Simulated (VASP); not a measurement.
A run of VASP 6.6.1:

INCAR

```
PREC     = Accurate       # precision mode
ENCUT    = 600            # plane-wave cutoff, eV
EDIFF    = 1E-6           # SCF threshold, eV
ISMEAR   = -1             # smearing method
SIGMA    = 0.1            # smearing width, eV
LREAL    = False          # projectors in reciprocal space
LASPH    = True           # aspherical terms in the spheres
NELM     = 120            # most SCF steps
ALGO     = Normal         # electronic algorithm
ISIF     = 2              # what is computed and relaxed
LWAVE    = False          # write WAVECAR
LCHARG   = False          # write CHGCAR
GGA      = PE             # functional
NBANDS   = 35             # bands
GGA_COMPAT= False
```

File KPOINTS:

```
regular mesh
0
Gamma
  4 4 4
```

Contents of POSCAR:

```
Cu3AgPt
1.0
    4.1881570000      0.0000000000      0.0000000000
    0.0000000000      4.1881570000      0.0000000000
    0.0000000000      0.0000000000      4.1881570000
Ag Pt Cu
1 1 3
Direct
    0.0000000000      0.0000000000      0.0000000000
    0.5000000000      0.5000000000      0.5000000000
    0.0000000000      0.5000000000      0.5000000000
    0.5000000000      0.0000000000      0.5000000000
    0.5000000000      0.5000000000      0.0000000000
```

Potentials or basis: VASP PAW PBE potentials, release 64 (Ag, Pt, Cu).

Run with:

```console
$ cat potpaw_PBE.64/Ag/POTCAR potpaw_PBE.64/Pt/POTCAR potpaw_PBE.64/Cu/POTCAR > POTCAR
$ mpirun -np 1 vasp_std > vasp.out
```

Hardware: 1 thread of Intel Xeon 8481C, with other jobs on the host.

Question: How long does it take, and how much memory?

Answer: Wall time 45 s on 1 thread of Intel Xeon 8481C, on a shared host, peak memory 0.22 GiB. Counts: scf iterations 15, k points 10.
